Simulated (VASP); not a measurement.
TiO2: single point with PBE

Crystal: TiO2.

```
Ti O
1.0
    -1.86992    1.86992    4.72931
     1.86992   -1.86992    4.72931
     1.86992    1.86992   -4.72931
Ti O
2 4
Direct
  0.00000 0.00000 0.00000
  0.75000 0.25000 0.50000
  0.20937 0.20937 0.00000
  0.95937 0.45937 0.50000
  0.54063 0.04063 0.50000
  0.79063 0.79063 0.00000
```

This cell differs from its parent crystal: strained cell.

* Program: VASP 6.6.1
* Task: single point
* Functional: PBE
* Potentials or basis: VASP PAW PBE potentials, release 64 (Ti_sv, O)
* Cutoff: 600 eV
* k mesh: 10 × 10 × 10
* Occupations: gaussian, width 0.02 eV
* Spin: no spin polarisation

The pressure is 12.2 GPa. The largest force is 0.021 eV/Å. The band gap on the k mesh is 2.14 eV (least direct gap 2.51 eV).

Forces on the atoms (eV/Å):
```
Ti   0.000  0.000  0.000
Ti   0.000  0.000  0.000
O    0.000  0.000  0.021
O    0.000  0.000  0.021
O    0.000  0.000 -0.021
O    0.000  0.000 -0.021
```

Stress tensor (GPa, compression positive):
```
12.98  0.00  0.00
 0.00 12.98  0.00
 0.00  0.00 10.53
```

Levels at points of the mesh, in eV from the valence-band top:
```
           k point  band 21  band 22  band 23  band 24  band 25  band 26  band 27  band 28
(0.00, 0.00, 0.00)    -0.79    -0.79    -0.52    -0.52     2.14     2.91     4.06     4.06
(0.50, 0.00, 0.00)    -2.01    -1.03    -0.86    -0.68     3.34     3.64     3.66     3.79
(0.50, 0.50, 0.00)    -2.19    -2.19    -0.02    -0.02     3.45     3.45     3.95     3.95
(0.50, 0.50, 0.50)    -1.32    -1.32    -0.14    -0.14     2.51     2.51     3.88     3.88
```

It took 13 min on 1 thread of Oxide Virtual Turin-like Processor, on a shared host, peak memory 0.43 GiB.

Caveat: the cell differs from its parent crystal (strained cell); the cell stands under pressure. A k mesh can miss the band edges.
